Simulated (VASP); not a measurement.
TiO2:

```xyz
6
Lattice="-1.8996 1.8996 4.8488 1.8996 -1.8996 4.8488 1.8996 1.8996 -4.8488" Properties=species:S:1:pos:R:3 pbc="T T T"
Ti    0.0000    0.0000    0.0000
Ti    0.0000    1.8996    2.4244
O     0.0000    1.8996    4.4268
O     0.0000    0.0000    2.0024
O     0.0000    1.8996    0.4220
O     0.0000    0.0000    7.6953
```

```yaml
Program: VASP 6.6.1
Task: relaxation of cell and atoms
Functional: r2SCAN
Potentials_or_basis: VASP PAW PBE potentials, release 64 (Ti_sv, O)
Cutoff: 600 eV
k_mesh: 8 × 8 × 8
Occupations: fermi-dirac, width 0.02 eV
Spin: no spin polarisation
```

At the start: pressure -3.7 GPa; volume 11.66 Å³/atom.

Task: How do energy, volume and symmetry change on relaxing?

Result: Over 13 steps the energy falls by 2.5 meV/atom and the volume is 11.44 Å³/atom (-1.9 %); space group I4_1/amd (No. 141, to 0.1 Å) before and after.

Step by step:
```
step  energy change (eV)  largest force (eV/Å)  pressure (GPa)  volume (Å³)
   1              0.0000                0.0633           -3.72        69.99
   2              0.0131                0.2508            5.46        67.28
   3             -0.0138                0.0617           -0.05        68.84
   4             -0.0143                0.0252           -0.02        68.79
   5             -0.0144                0.0007            0.02        68.75
   6             -0.0148                0.0009            0.04        68.72
   7             -0.0152                0.0054            0.08        68.63
   8             -0.0152                0.0029            0.07        68.64
   9             -0.0151                0.0015            0.06        68.68
  10             -0.0152                0.0040            0.08        68.64
  11             -0.0152                0.0017            0.08        68.64
  12             -0.0152                0.0050           -0.16        68.71
  13             -0.0152                0.0014            0.01        68.66
```

Final structure:
```xyz
6
Lattice="-1.8929 1.8929 4.7907 1.8929 -1.8929 4.7907 1.8929 1.8929 -4.7907" Properties=species:S:1:pos:R:3 pbc="T T T"
Ti    0.0000    0.0000    0.0000
Ti    0.0000    1.8929    2.3954
O     0.0000    1.8929    4.3832
O     0.0000    0.0000    1.9879
O     0.0000    1.8929    0.4075
O     0.0000    0.0000    7.5935
```

Caveat: the PAW data sets were made with another functional, which shifts forces and pressure a little.

Time and hardware: the r2SCAN cell relaxation behind this (6 atoms in its input) took 21 min (wall time) on 4 MPI ranks of Intel Xeon 6975P-C (Granite Rapids). Launch command: `mpirun -np 4 vasp_std > vasp.out`. The host was shared with other jobs.
